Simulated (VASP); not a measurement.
# ZrO2 (Fm-3m) in VASP: settings compared

Aim: see how the results for ZrO2 move with the level of theory and the settings. Levels: PBE, r2SCAN. Tasks: single point.

Everything below comes from runs of VASP 6.6.1. Logs are shortened: lines on timing, memory, paths and dates and some standing lists are left out, and cuts for length are marked.

### Step 1. The cell of the first run

The structure is cubic, space group Fm-3m (No. 225). Conventional cell: a = 5.144 Å, b = 5.144 Å, c = 5.144 Å, α = 90.00°, β = 90.00°, γ = 90.00°. Zr (site symmetry m-3m) has 8 O at 2.23 Å within 2.9 Å. O (site symmetry -43m) has 4 Zr at 2.23 Å and 6 O at 2.57 Å within 2.9 Å.

### Step 2. Single point, PBE (strain +1.1%)

INCAR reads:

```
  PREC = Accurate
  ENCUT = 600
  EDIFF = 1E-6
  ISMEAR = -1
  SIGMA = 0.02
  LREAL = False
  LASPH = True
  NELM = 120
  ALGO = Normal
  ISIF = 2
  LWAVE = False
  LCHARG = False
  GGA = PE
  NBANDS = 19
  GGA_COMPAT = False
```

KPOINTS reads:

```
regular mesh
0
Gamma
  8 8 8
```

POSCAR reads:

```
ZrO2
1.0
    0.0000000000      2.5721964942      2.5721964942
    2.5721964942      0.0000000000      2.5721964942
    2.5721964942      2.5721964942      0.0000000000
Zr O
1 2
Direct
    0.0000000000      0.0000000000      0.0000000000
    0.2500000000      0.2500000000      0.2500000000
    0.7500000000      0.7500000000      0.7500000000
```

Potentials or basis: VASP PAW PBE potentials, release 64 (Zr_sv, O).

The run is started by

```bash
cat potpaw_PBE.64/Zr_sv/POTCAR potpaw_PBE.64/O/POTCAR > POTCAR
mpirun -np 1 vasp_std > vasp.out
```

OUTCAR:

```text
PREC = Accurate
   ENCUT = 600
   EDIFF = 1E-6
   ISMEAR = -1
   LREAL = False
   LASPH = True
   NELM = 120
   ISIF = 2
   GGA = PE

 ion  position               nearest neighbor table
   1  0.000  0.000  0.000-   3 2.23   3 2.23   3 2.23   2 2.23   3 2.23   2 2.23   2 2.23   2 2.23

   2  0.250  0.250  0.250-   1 2.23   1 2.23   1 2.23   1 2.23
   3  0.750  0.750  0.750-   1 2.23   1 2.23   1 2.23   1 2.23

  LATTYP: Found a face centered cubic cell.
 ALAT       =     5.1443929884

  Lattice vectors:

 A1 = (   0.0000000000,   2.5721964942,   2.5721964942)
 A2 = (   2.5721964942,   0.0000000000,   2.5721964942)
 A3 = (   2.5721964942,   2.5721964942,   0.0000000000)

Analysis of symmetry for initial positions (statically):
=====================================================================
 Subroutine PRICEL returns:
 Original cell was already a primitive cell.

 Routine SETGRP: Setting up the symmetry group for a
 face centered cubic supercell.

 Subroutine GETGRP returns: Found 48 space group operations
 (whereof 48 operations were pure point group operations)
 out of a pool of 48 trial point group operations.

The static configuration has the point symmetry O_h .

Analysis of symmetry for dynamics (positions and initial velocities):
=====================================================================
 Subroutine PRICEL returns:
 Original cell was already a primitive cell.

 Routine SETGRP: Setting up the symmetry group for a
 face centered cubic supercell.

 Subroutine GETGRP returns: Found 48 space group operations
 (whereof 48 operations were pure point group operations)
 out of a pool of 48 trial point group operations.

The dynamic configuration has the point symmetry O_h .

 Subroutine INISYM returns: Found 48 space group operations
 (whereof 48 operations are pure point group operations),
 and found     1 'primitive' translations

----------------------------------------------------------------------------------------

                                     Primitive cell

  volume of cell :      34.0363

  direct lattice vectors                    reciprocal lattice vectors
     0.000000000  2.572196494  2.572196494    -0.194386394  0.194386394  0.194386394
     2.572196494  0.000000000  2.572196494     0.194386394 -0.194386394  0.194386394
     2.572196494  2.572196494  0.000000000     0.194386394  0.194386394 -0.194386394

  length of vectors
[... 76 lines left out ...]
   ISTART =      0    job   : 0-new  1-cont  2-samecut
   ICHARG =      2    charge: 1-file 2-atom 10-const
   ISPIN  =      1    spin polarized calculation?
   LNONCOLLINEAR =      F non collinear calculations
   LSORBIT =      F    spin-orbit coupling
   LASPH  =      T    aspherical Exc in radial PAW
   ENCUT  =  600.0 eV  44.10 Ry    6.64 a.u.   7.27  7.27  7.27*2*pi/ulx,y,z
   NELM   =    120;   NELMIN=  2; NELMDL= -5     # of ELM steps
   EDIFF  = 0.1E-05   stopping-criterion for ELM
   LREAL  =      F    real-space projection
   EDIFFG = 0.1E-04   stopping-criterion for IOM
   NSW    =      0    number of steps for IOM
   IBRION =     -1    ionic relax: 0-MD 1-quasi-New 2-CG
   NFREE  =      0    steps in history (QN), initial steepest desc. (CG)
   ISIF   =      2    stress and relaxation
   ISYM   =      2    0-nonsym 1-usesym 2-fastsym
   POTIM  = 0.5000    time-step for ionic-motion
   TEBEG  =    0.0;   TEEND  =   0.0 temperature during run
   PSTRESS=    0.0 pullay stress
   NELECT =      24.0000    total number of electrons
   NUPDOWN=      -1.0000    fix difference up-down
   EMIN   =  10.00;   EMAX   =-10.00  energy-range for DOS
   EFERMI =   0.00;   METHOD = LEGACY
   ISMEAR =    -1;   SIGMA  =   0.02  broadening in eV -4-tet -1-fermi 0-gaus
   EFERMI_NEDOS =   21; number of points for ismear=-14 and -15
   IALGO  =     38    algorithm
   IMIX   =      4    mixing-type and parameters
     AMIX     =   0.40;   BMIX     =  1.00
     AMIX_MAG =   1.60;   BMIX_MAG =  1.00
  volume/ion in A,a.u.               =      11.35        76.56
  Fermi-wavevector in a.u.,A,eV,Ry     =   1.457128  2.753573 28.888198  2.123223
  Thomas-Fermi vector in A             =   2.573966
   LORBIT       =      0    0 simple, 1 ext, 2 COOP (PROOUT), +10 PAW based schemes
   GGA     = PE    functional components
   LHFCALC =     F    Hartree Fock is set to
   AEXX    =    0.0000 exact exchange contribution
   IVDW    =     0    specifies the selected vdW correction
   LEPSILON=     F    determine dielectric tensor
   LRPA    =     F    only Hartree local field effects (RPA)
 non-spin polarized calculation
  energy-cutoff  :      600.00
  volume of cell :       34.04
 maximum number of plane-waves:      1158
 NGX is ok and might be reduce to    30
   NGX = 15   NGY = 15   NGZ = 15

 number of electron      23.9999994 magnetization

 Free energy of the ion-electron system (eV)
  ---------------------------------------------------
  ext. energy  EPLUGINS =         0.00000000
  ---------------------------------------------------
  free energy    TOTEN  =       -28.56851950 eV

  energy without entropy =      -28.56851950  energy(sigma->0) =      -28.56851950

 E-fermi :   7.3804     XC(G=0): -11.6119

 val. band max:        6.8653084127   @ k =   0.5000   0.5000   0.0000
 cond. band min:      10.1303715658   @ k =   0.0000   0.0000   0.0000
 fundamental gap:      3.2650631531
 Fermi energy:         7.3804078543

 k-point     1 :       0.0000    0.0000    0.0000
  band No.  band energies     occupation
      1     -41.3743      2.00000
      2     -19.1899      2.00000
      3     -19.1899      2.00000
      4     -19.1899      2.00000
      5     -11.1784      2.00000
      6      -8.7384      2.00000
[... 505 lines left out ...]
      6      -9.3441      2.00000
[... 11 lines left out ...]
     18      17.3575      0.00000
     19      20.9567      0.00000

 [... further k-points ...]
[... 5 lines left out ...]
  --------------------------------------------------------------------------------------
  -------------------------------------------------------------------------------------
  Total       -0.7962440     -0.7962440     -0.7962440      0.0000000      0.0000000      0.0000000
  in kB      -37.4812719    -37.4812719    -37.4812719      0.0000000      0.0000000      0.0000000
  external PRESSURE =     -37.4812719 kB  Pullay stress =       0.0000000 kB

 VOLUME and BASIS-vectors are now :
 -----------------------------------------------------------------------------
  energy-cutoff  :      600.00
  volume of cell :       34.04
      direct lattice vectors                 reciprocal lattice vectors
     0.000000000  2.572196494  2.572196494    -0.194386394  0.194386394  0.194386394
     2.572196494  0.000000000  2.572196494     0.194386394 -0.194386394  0.194386394
     2.572196494  2.572196494  0.000000000     0.194386394  0.194386394 -0.194386394

 POSITION                                       TOTAL-FORCE (eV/Angst)
 -----------------------------------------------------------------------------------
      0.00000      0.00000      0.00000        -0.000000      0.000000      0.000000
      1.28610      1.28610      1.28610        -0.000000     -0.000000     -0.000000
      3.85829      3.85829      3.85829         0.000000      0.000000      0.000000
 -----------------------------------------------------------------------------------
    total drift:                                0.000000     -0.000000      0.000000

  FREE ENERGIE OF THE ION-ELECTRON SYSTEM (eV)
  ---------------------------------------------------
  free  energy   TOTEN  =       -28.5685194993 eV

  energy  without entropy=      -28.5685194993  energy(sigma->0) =      -28.56851950
```

OSZICAR:

```text
N       E                     dE             d eps       ncg     rms          rms(c)
DAV:   1     0.201901202363E+03    0.20190E+03   -0.15408E+04  1102   0.144E+03
DAV:   2    -0.241665670077E+02   -0.22607E+03   -0.21993E+03  1338   0.366E+02
DAV:   3    -0.345586567795E+02   -0.10392E+02   -0.10330E+02  1486   0.757E+01
DAV:   4    -0.349856351961E+02   -0.42698E+00   -0.42568E+00  1535   0.113E+01
DAV:   5    -0.349908859303E+02   -0.52507E-02   -0.52500E-02  1336   0.138E+00    0.228E+01
DAV:   6    -0.286945744650E+02    0.62963E+01   -0.23879E+01  1169   0.393E+01    0.784E+00
DAV:   7    -0.286056516393E+02    0.88923E-01   -0.10233E+00  1314   0.791E+00    0.629E+00
DAV:   8    -0.285869322488E+02    0.18719E-01   -0.39067E-01  1198   0.580E+00    0.276E+00
DAV:   9    -0.285672818536E+02    0.19650E-01   -0.53303E-02  1206   0.214E+00    0.342E-01
DAV:  10    -0.285687228712E+02   -0.14410E-02   -0.69154E-03  1313   0.756E-01    0.335E-01
DAV:  11    -0.285684883994E+02    0.23447E-03   -0.80330E-04  1212   0.281E-01    0.550E-02
DAV:  12    -0.285685236218E+02   -0.35222E-04   -0.11022E-04  1315   0.837E-02    0.368E-02
DAV:  13    -0.285685187302E+02    0.48916E-05   -0.19565E-05  1423   0.332E-02    0.730E-03
DAV:  14    -0.285685200438E+02   -0.13136E-05   -0.46151E-06  1210   0.208E-02    0.120E-02
DAV:  15    -0.285685194993E+02    0.54443E-06   -0.13639E-06   942   0.108E-02
   1 F= -.28568519E+02 E0= -.28568519E+02  d E =-.428599E-13
```

Run time: 26 s. Hardware: 1 thread of Intel Xeon Platinum 8259CL at 2.50GHz (Skylake/Cascade Lake), shared host; peak memory 0.18 GiB.

Results:

```
Free energy            : -28.5685 eV
Pressure               : -3.7 GPa
Band gap on the k mesh : 3.27 eV (least direct gap 3.68 eV)
```

Caveat: the cell differs from its parent crystal (strain +1.1%); the cell stands under tension.

### Step 3. Single point, r2SCAN (strain +1.1%)

POSCAR is that of step 2.

INCAR.step1 reads:

```
SYSTEM = ZrO2
PREC = Accurate
ENCUT = 660
ISMEAR = 0
SIGMA = 0.01
LREAL = .FALSE.
LASPH = .TRUE.
NELM = 120
NBANDS = 19
GGA = PE
ALGO = Normal
EDIFF = 1E-5
LWAVE = .TRUE.
LCHARG = .FALSE.
GGA_COMPAT = .FALSE.
```

INCAR.step2 reads:

```
SYSTEM = ZrO2
PREC = Accurate
ENCUT = 660
EDIFF = 1E-6
ISMEAR = 0
SIGMA = 0.01
LREAL = .FALSE.
LASPH = .TRUE.
NELM = 120
ALGO = Normal
ISIF = 2
LWAVE = .FALSE.
LCHARG = .TRUE.
METAGGA = R2SCAN
LMIXTAU = .TRUE.
LELF = .TRUE.
LVHAR = .TRUE.
NBANDS = 19
ISTART = 1
GGA_COMPAT = .FALSE.
```

KPOINTS reads:

```
regular mesh
0
G
  8 8 8
  0 0 0
```

Potentials or basis: VASP PAW PBE potentials, release 64 (Zr_sv, O).

The run is started by

```bash
cat potpaw_PBE.64/Zr_sv/POTCAR potpaw_PBE.64/O/POTCAR > POTCAR
cp INCAR.step1 INCAR
mpirun -np 1 vasp_std > vasp.out
cp INCAR.step2 INCAR
mpirun -np 1 vasp_std > vasp.out
```

OUTCAR:

```text
SYSTEM = ZrO2
   PREC = Accurate
   ENCUT = 660
   EDIFF = 1E-6
   ISMEAR = 0
   LREAL = .FALSE.
   LASPH = .TRUE.
   NELM = 120
   ISIF = 2
   METAGGA = R2SCAN
   ISTART = 1

 ion  position               nearest neighbor table
   1  0.000  0.000  0.000-   3 2.23   3 2.23   3 2.23   2 2.23   3 2.23   2 2.23   2 2.23   2 2.23

   2  0.250  0.250  0.250-   1 2.23   1 2.23   1 2.23   1 2.23
   3  0.750  0.750  0.750-   1 2.23   1 2.23   1 2.23   1 2.23

  LATTYP: Found a face centered cubic cell.
 ALAT       =     5.1443929884

  Lattice vectors:

 A1 = (   0.0000000000,   2.5721964942,   2.5721964942)
 A2 = (   2.5721964942,   0.0000000000,   2.5721964942)
 A3 = (   2.5721964942,   2.5721964942,   0.0000000000)

Analysis of symmetry for initial positions (statically):
=====================================================================
 Subroutine PRICEL returns:
 Original cell was already a primitive cell.

 Routine SETGRP: Setting up the symmetry group for a
 face centered cubic supercell.

 Subroutine GETGRP returns: Found 48 space group operations
 (whereof 48 operations were pure point group operations)
 out of a pool of 48 trial point group operations.
[... 159 lines left out ...]
  ext. energy  EPLUGINS =         0.00000000
  ---------------------------------------------------
  free energy    TOTEN  =       -45.84248478 eV

  energy without entropy =      -45.84248478  energy(sigma->0) =      -45.84248478

 E-fermi :   6.6017     XC(G=0): -12.3474

 val. band max:        6.5579176517   @ k =   0.5000   0.5000   0.0000
 cond. band min:      10.3321097498   @ k =   0.0000   0.0000   0.0000
 fundamental gap:      3.7741920982
 Fermi energy:         6.6017240740

 k-point     1 :       0.0000    0.0000    0.0000
  band No.  band energies     occupation
      1     -43.1919      2.00000
      2     -20.2814      2.00000
      3     -20.2814      2.00000
      4     -20.2814      2.00000
      5     -12.4822      2.00000
      6     -10.0668      2.00000
[... 505 lines left out ...]
      6     -10.6352      2.00000
[... 11 lines left out ...]
     18      17.6075      0.00000
     19      21.7410      0.00000

 [... further k-points ...]
[... 5 lines left out ...]
  --------------------------------------------------------------------------------------
  -------------------------------------------------------------------------------------
  Total       -1.6539917     -1.6539917     -1.6539917      0.0000000      0.0000000      0.0000000
  in kB      -77.8576847    -77.8576847    -77.8576847      0.0000000      0.0000000      0.0000000
  external PRESSURE =     -77.8576847 kB  Pullay stress =       0.0000000 kB

 VOLUME and BASIS-vectors are now :
 -----------------------------------------------------------------------------
  energy-cutoff  :      660.00
  volume of cell :       34.04
      direct lattice vectors                 reciprocal lattice vectors
     0.000000000  2.572196494  2.572196494    -0.194386394  0.194386394  0.194386394
     2.572196494  0.000000000  2.572196494     0.194386394 -0.194386394  0.194386394
     2.572196494  2.572196494  0.000000000     0.194386394  0.194386394 -0.194386394

 POSITION                                       TOTAL-FORCE (eV/Angst)
 -----------------------------------------------------------------------------------
      0.00000      0.00000      0.00000         0.000000     -0.000000      0.000000
      1.28610      1.28610      1.28610         0.000000      0.000000      0.000000
      3.85829      3.85829      3.85829        -0.000000     -0.000000     -0.000000
 -----------------------------------------------------------------------------------
    total drift:                                0.000000     -0.000000      0.000000

  FREE ENERGIE OF THE ION-ELECTRON SYSTEM (eV)
  ---------------------------------------------------
  free  energy   TOTEN  =       -45.8424847759 eV

  energy  without entropy=      -45.8424847759  energy(sigma->0) =      -45.84248478
```

Wall time 92 s (1 thread of Intel Xeon Platinum 8259CL at 2.50GHz (Skylake/Cascade Lake), shared host); peak memory 0.18 GiB.

What came out:

- Free energy: -45.8425 eV
- Pressure: -7.8 GPa
- Band gap on the k mesh: 3.77 eV (least direct gap 4.15 eV)

Levels at points of the mesh, in eV from the valence-band top:
```tsv
k point	band 9	band 10	band 11	band 12	band 13	band 14	band 15	band 16
(0.00, 0.00, 0.00)	-5.13	-0.54	-0.54	-0.54	3.77	3.77	6.94	9.58
(0.50, 0.00, 0.00)	-2.53	-2.46	-1.65	-1.65	4.35	4.35	6.32	8.70
(0.50, 0.50, 0.00)	-3.17	-1.47	-1.47	0.00	4.15	5.07	6.09	7.53
```

Caveat: the cell differs from its parent crystal (strain +1.1%); the cell stands under tension; the PAW data sets were made with another functional, which shifts forces and pressure a little.
